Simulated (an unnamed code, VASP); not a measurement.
## Two plane-wave programs on YMn2

```
Y Mn
1.0
     0.00000    3.23017    3.23017
     3.23017    0.00000    3.23017
     3.23017    3.23017    0.00000
Y Mn
1 2
Direct
  0.00000 0.00000 0.00000
  0.50000 0.50000 0.50000
  0.75000 0.75000 0.75000
```

Alike in both runs: task single point; functional RPBE; k mesh 4 × 4 × 4; occupations gaussian, width 0.1 eV; collinear spin.

```csv
,VASP,unnamed code
version,VASP 6.6.1,unnamed code
potentials or method,"VASP PAW PBE potentials, release 64 (Y_sv, Mn_pv)","scalar-relativistic, plane waves, PAW"
plane-wave cutoff (eV),500,420
valence electrons in the cell,37,41
```

VASP gave:

```
gap on the k mesh at the Fermi level (eV)                     : none
pressure (GPa)                                                : 2.4
net moment per atom (μB)                                      : 2.23
size of the moment on the site where the two differ most (μB) : 0.26
```

Task: Estimate the unnamed code's values.

Result: gap on the k mesh at the Fermi level (eV): none; pressure (GPa): 2.5; net moment per atom (μB): 2.23; size of the moment on the site where the two differ most (μB): 0.18.

VASP's potentials were made for PBE, not for RPBE. Site moments also hang on the region over which each program counts them. A gap of «none» marks a metal or a gap that the smearing closes. With one functional, cell and mesh, what is left measures potentials, basis and numerics. VASP's potentials hold 37 valence electrons a cell and the unnamed code's 41, so a difference there can come from the potentials and not from the codes.

The k mesh is coarse, so the values compare programs but aren't converged.

How long it took:

- unnamed code: 10 s of wall time on 1 thread (processor not recorded), started by `dft run input.yaml --threads 1 --pin off --max-ram 1331MiB --backend cpu --events-out ev --progress --plain --runs-dir out`.

Each time is that of a single run on a shared host, so it is rough. A run may also have computed things that aren't shown. The unnamed code was a development build.
